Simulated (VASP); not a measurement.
# Eu (Im-3m) in VASP: single point with revPBE

Aim: the single point of Eu with revPBE.

All numbers are computed with VASP 6.6.1; they aren't measurements. Logs are shortened: lines on timing, memory, paths and dates and some standing lists are left out, and cuts for length are marked.

## 1. The cell of the first run

Symmetry: Im-3m, No. 229, cubic system. The conventional cell has a = 4.491 Å, b = 4.491 Å, c = 4.491 Å, α = 90.00°, β = 90.00°, γ = 90.00°. Eu (site symmetry m-3m) has 14 Eu at 3.89 to 4.49 Å within 5.1 Å.

## 2. Single point, revPBE, collinear spin, ferromagnetic start

Input file INCAR:

```
PREC     = Accurate       # precision mode
ENCUT    = 600            # plane-wave cutoff, eV
EDIFF    = 1E-6           # SCF threshold, eV
ISMEAR   = -1             # smearing method
SIGMA    = 0.1            # smearing width, eV
LREAL    = False          # projectors in reciprocal space
LASPH    = True           # aspherical terms in the spheres
NELM     = 200            # most SCF steps
ALGO     = Normal         # electronic algorithm
ISIF     = 2              # what is computed and relaxed
LWAVE    = False          # write WAVECAR
LCHARG   = False          # write CHGCAR
ISPIN    = 2              # spin polarisation
MAGMOM   = 7.079          # initial moments
LORBIT   = 11             # projections on sites
LMAXMIX  = 6              # l up to which the mixer works
GGA      = RE             # functional
NBANDS   = 18             # bands
GGA_COMPAT= False
```

Input file KPOINTS:

```
regular mesh
0
Gamma
  5 5 5
```

Input file POSCAR:

```
Eu
1.0
   -2.2454838535      2.2454838535      2.2454838535
    2.2454838535     -2.2454838535      2.2454838535
    2.2454838535      2.2454838535     -2.2454838535
Eu
1
Direct
    0.0000000000      0.0000000000      0.0000000000
```

Potentials or basis: VASP PAW PBE potentials, release 64 (Eu).

Command:

```console
cat potpaw_PBE.64/Eu/POTCAR > POTCAR
mpirun -np 1 vasp_std > vasp.out
```

OUTCAR:

```text
PREC = Accurate
   ENCUT = 600
   EDIFF = 1E-6
   ISMEAR = -1
   LREAL = False
   LASPH = True
   NELM = 200
   ISIF = 2
   ISPIN = 2
   LORBIT = 11
   GGA = RE

 ion  position               nearest neighbor table
   1  0.000  0.000  0.000-

  LATTYP: Found a body centered cubic cell.
 ALAT       =     4.4909677070

  Lattice vectors:

 A1 = (  -2.2454838535,   2.2454838535,   2.2454838535)
 A2 = (   2.2454838535,  -2.2454838535,   2.2454838535)
 A3 = (   2.2454838535,   2.2454838535,  -2.2454838535)

Analysis of symmetry for initial positions (statically):
=====================================================================
 Subroutine PRICEL returns:
 Original cell was already a primitive cell.

 Routine SETGRP: Setting up the symmetry group for a
 body centered cubic supercell.

 Subroutine GETGRP returns: Found 48 space group operations
 (whereof 48 operations were pure point group operations)
 out of a pool of 48 trial point group operations.

The static configuration has the point symmetry O_h .

Analysis of symmetry for dynamics (positions and initial velocities):
=====================================================================
 Subroutine PRICEL returns:
 Original cell was already a primitive cell.

 Routine SETGRP: Setting up the symmetry group for a
 body centered cubic supercell.

 Subroutine GETGRP returns: Found 48 space group operations
 (whereof 48 operations were pure point group operations)
 out of a pool of 48 trial point group operations.

The dynamic configuration has the point symmetry O_h .

Analysis of structural, dynamic, and magnetic symmetry:
=====================================================================
 Subroutine PRICEL returns:
 Original cell was already a primitive cell.

 Routine SETGRP: Setting up the symmetry group for a
 body centered cubic supercell.

 Subroutine GETGRP returns: Found 48 space group operations
 (whereof 48 operations were pure point group operations)
 out of a pool of 48 trial point group operations.

The overall configuration has the point symmetry O_h .

 Subroutine INISYM returns: Found 48 space group operations
 (whereof 48 operations are pure point group operations),
 and found     1 'primitive' translations

----------------------------------------------------------------------------------------

                                     Primitive cell

  volume of cell :      45.2887

  direct lattice vectors                    reciprocal lattice vectors
    -2.245483854  2.245483854  2.245483854     0.000000000  0.222669158  0.222669158
     2.245483854 -2.245483854  2.245483854     0.222669158  0.000000000  0.222669158
     2.245483854  2.245483854 -2.245483854     0.222669158  0.222669158  0.000000000

  length of vectors
     3.889292122  3.889292122  3.889292122     0.314901744  0.314901744  0.314901744

  position of ions in fractional coordinates (direct lattice)
     0.000000000  0.000000000  0.000000000

  ion indices of the primitive-cell ions
   primitive index   ion index
                 1           1

----------------------------------------------------------------------------------------

 KPOINTS: regular mesh

Automatic generation of k-mesh.
 Grid dimensions read from file:
 generate k-points for:    5    5    5

 Generating k-lattice:

  Cartesian coordinates                     Fractional coordinates (reciprocal lattice)
     0.000000000  0.044533832  0.044533832     0.200000000  0.000000000  0.000000000
     0.044533832  0.000000000  0.044533832     0.000000000  0.200000000  0.000000000
     0.044533832  0.044533832  0.000000000     0.000000000  0.000000000  0.200000000

  Length of vectors
     0.062980349  0.062980349  0.062980349

  Shift w.r.t. Gamma in fractional coordinates (k-lattice)
     0.000000000  0.000000000  0.000000000

 Subroutine IBZKPT returns following result:
 ===========================================

 Found     10 irreducible k-points:

 Following reciprocal coordinates:
            Coordinates               Weight
  0.000000  0.000000  0.000000      1.000000
  0.200000  0.000000  0.000000     12.000000
  0.400000  0.000000  0.000000     12.000000
  0.200000  0.200000  0.000000     24.000000
  0.400000  0.200000  0.000000     24.000000
  0.200000  0.200000  0.200000      8.000000
 -0.200000  0.200000  0.200000      6.000000
 -0.400000  0.400000  0.200000     24.000000
 -0.400000 -0.400000  0.200000      8.000000
 -0.400000  0.400000  0.400000      6.000000
   k-points           NKPTS =     10   k-points in BZ     NKDIM =     10   number of bands    NBANDS=     18
   number of dos      NEDOS =    301   number of ions     NIONS =      1
   total plane-waves  NPLWV =  32768
   dimension x,y,z NGX =    32 NGY =   32 NGZ =   32
   dimension x,y,z NGXF=    64 NGYF=   64 NGZF=   64
   ions per type =               1
   NGX,Y,Z   is equivalent  to a cutoff of  13.68, 13.68, 13.68 a.u.
   NGXF,Y,Z  is equivalent  to a cutoff of  27.36, 27.36, 27.36 a.u.
 SYSTEM =  unknown system
   PREC   = accura    normal or accurate (medium, high low for compatibility)
   ISTART =      0    job   : 0-new  1-cont  2-samecut
   ICHARG =      2    charge: 1-file 2-atom 10-const
   ISPIN  =      2    spin polarized calculation?
   LNONCOLLINEAR =      F non collinear calculations
   LSORBIT =      F    spin-orbit coupling
   LASPH  =      T    aspherical Exc in radial PAW
   ENCUT  =  600.0 eV  44.10 Ry    6.64 a.u.   7.77  7.77  7.77*2*pi/ulx,y,z
   NELM   =    200;   NELMIN=  2; NELMDL= -5     # of ELM steps
   EDIFF  = 0.1E-05   stopping-criterion for ELM
   LREAL  =      F    real-space projection
   EDIFFG = 0.1E-04   stopping-criterion for IOM
   NSW    =      0    number of steps for IOM
   IBRION =     -1    ionic relax: 0-MD 1-quasi-New 2-CG
   NFREE  =      0    steps in history (QN), initial steepest desc. (CG)
   ISIF   =      2    stress and relaxation
   ISYM   =      2    0-nonsym 1-usesym 2-fastsym
   POTIM  = 0.5000    time-step for ionic-motion
   TEBEG  =    0.0;   TEEND  =   0.0 temperature during run
   PSTRESS=    0.0 pullay stress
   NELECT =      17.0000    total number of electrons
   NUPDOWN=      -1.0000    fix difference up-down
   EMIN   =  10.00;   EMAX   =-10.00  energy-range for DOS
   EFERMI =   0.00;   METHOD = LEGACY
   ISMEAR =    -1;   SIGMA  =   0.10  broadening in eV -4-tet -1-fermi 0-gaus
   EFERMI_NEDOS =   21; number of points for ismear=-14 and -15
   IALGO  =     38    algorithm
   IMIX   =      4    mixing-type and parameters
     AMIX     =   0.40;   BMIX     =  1.00
     AMIX_MAG =   1.60;   BMIX_MAG =  1.00
  volume/ion in A,a.u.               =      45.29       305.62
  Fermi-wavevector in a.u.,A,eV,Ry     =   1.180940  2.231653 18.974951  1.394620
  Thomas-Fermi vector in A             =   2.317223
   LORBIT       =     11    0 simple, 1 ext, 2 COOP (PROOUT), +10 PAW based schemes
   GGA     = RE    functional components
   LHFCALC =     F    Hartree Fock is set to
   AEXX    =    0.0000 exact exchange contribution
   IVDW    =     0    specifies the selected vdW correction
   LEPSILON=     F    determine dielectric tensor
   LRPA    =     F    only Hartree local field effects (RPA)
 spin polarized calculation
  energy-cutoff  :      600.00
  volume of cell :       45.29
 maximum number of plane-waves:      1523
   NGX = 15   NGY = 15   NGZ = 15

 number of electron      17.0000000 magnetization       7.2694460

 Free energy of the ion-electron system (eV)
  ---------------------------------------------------
  ext. energy  EPLUGINS =         0.00000000
  ---------------------------------------------------
  free energy    TOTEN  =       -11.31514352 eV

  energy without entropy =      -11.24719974  energy(sigma->0) =      -11.28117163

 E-fermi :   1.9319     XC(G=0):  -8.4454

 val. band max:        1.8691865920   @ k =  -0.4000   0.4000   0.4000
 cond. band min:       1.9846047700   @ k =  -0.4000   0.4000   0.4000
 fundamental gap:      0.1154181780
 Fermi energy:         1.9318890355

 spin component 1

 k-point     1 :       0.0000    0.0000    0.0000
  band No.  band energies     occupation
      1     -39.8515      1.00000
      2     -18.4403      1.00000
      3     -18.4403      1.00000
      4     -18.4403      1.00000
      5      -2.3334      1.00000
      6       1.3311      0.99755
[... 10 lines left out ...]
     17       5.2890      0.00000
     18      11.0289      0.00000

 k-point     2 :       0.2000    0.0000    0.0000
  band No.  band energies     occupation
      1     -39.8430      1.00000
      2     -18.5624      1.00000
      3     -18.4799      1.00000
      4     -18.4405      1.00000
      5      -1.5286      1.00000
      6       1.3301      0.99757
[... 10 lines left out ...]
     17       5.3605      0.00000
     18      11.2424      0.00000
[... 148 lines left out ...]
 k-point    10 :      -0.4000    0.4000    0.4000
  band No.  band energies     occupation
      1     -39.8116      1.00000
      2     -18.6805      1.00000
      3     -18.6595      1.00000
      4     -18.6595      1.00000
      5       1.0611      0.99983
      6       1.0788      0.99980
[... 10 lines left out ...]
     17       6.4737      0.00000
     18       8.8368      0.00000
 Fermi energy:         1.9318890355

 spin component 2

 k-point     1 :       0.0000    0.0000    0.0000
  band No.  band energies     occupation
      1     -36.6801      1.00000
      2     -16.1141      1.00000
      3     -16.1141      1.00000
      4     -16.1141      1.00000
      5      -1.5954      1.00000
      6       4.6767      0.00000
[... 10 lines left out ...]
     17       6.4800      0.00000
     18      12.0470      0.00000

 k-point     2 :       0.2000    0.0000    0.0000
  band No.  band energies     occupation
      1     -36.6688      1.00000
      2     -16.2711      1.00000
      3     -16.1638      1.00000
      4     -16.1148      1.00000
      5      -0.7610      1.00000
      6       3.9687      0.00000
[... 10 lines left out ...]
     17       6.7520      0.00000
     18      12.3048      0.00000
[... 148 lines left out ...]
 k-point    10 :      -0.4000    0.4000    0.4000
  band No.  band energies     occupation
      1     -36.6274      1.00000
      2     -16.4175      1.00000
      3     -16.3893      1.00000
      4     -16.3893      1.00000
      5       1.8692      0.65181
      6       1.9846      0.37118
[... 10 lines left out ...]
     17       7.7739      0.00000
     18      10.0332      0.00000

------------------------ aborting loop because EDIFF is reached ----------------------------------------

  FORCE on cell =-STRESS in cart. coord.  units (eV):
  Direction    XX          YY          ZZ          XY          YZ          ZX
  --------------------------------------------------------------------------------------
  -------------------------------------------------------------------------------------
  Total       -0.0897675     -0.0897675     -0.0897675      0.0000000      0.0000000     -0.0000000
  in kB       -3.1757049     -3.1757049     -3.1757049      0.0000000      0.0000000     -0.0000000
  external PRESSURE =      -3.1757049 kB  Pullay stress =       0.0000000 kB

 VOLUME and BASIS-vectors are now :
 -----------------------------------------------------------------------------
  energy-cutoff  :      600.00
  volume of cell :       45.29
      direct lattice vectors                 reciprocal lattice vectors
    -2.245483854  2.245483854  2.245483854     0.000000000  0.222669158  0.222669158
     2.245483854 -2.245483854  2.245483854     0.222669158  0.000000000  0.222669158
     2.245483854  2.245483854 -2.245483854     0.222669158  0.222669158  0.000000000

 POSITION                                       TOTAL-FORCE (eV/Angst)
 -----------------------------------------------------------------------------------
      0.00000      0.00000      0.00000         0.000000      0.000000      0.000000
 -----------------------------------------------------------------------------------
    total drift:                               -0.000000      0.000000     -0.000000

  FREE ENERGIE OF THE ION-ELECTRON SYSTEM (eV)
  ---------------------------------------------------
  free  energy   TOTEN  =       -11.3151435168 eV

  energy  without entropy=      -11.2471997357  energy(sigma->0) =      -11.28117163

 total charge

# of ion       s       p       d       f       tot
--------------------------------------------------
    1        2.082   5.731   0.266   6.655  14.733

 magnetization (x)

# of ion       s       p       d       f       tot
--------------------------------------------------
    1       -0.006  -0.099   0.116   6.653   6.664
```

It took 29 s on 1 thread of Intel Xeon 8481C, shared host; peak memory 0.21 GiB.

What came out:

```
Free energy                                           : -11.3151 eV
Pressure                                              : -0.3 GPa
Net moment                                            : 7.27 μB per cell
Site moments                                          : Eu +6.66 μB
Valence electrons inside the program's atomic spheres : Eu 14.73
```

Caveat: the k points lie up to 0.40 Å⁻¹ apart; the PAW data sets were made with another functional, which shifts forces and pressure a little; spin-orbit coupling is left out, which moves the levels of the heavy elements; semilocal functionals describe open f shells poorly, which spoils levels, moments and volumes. The state reached can hang on the start; a lower one may exist.
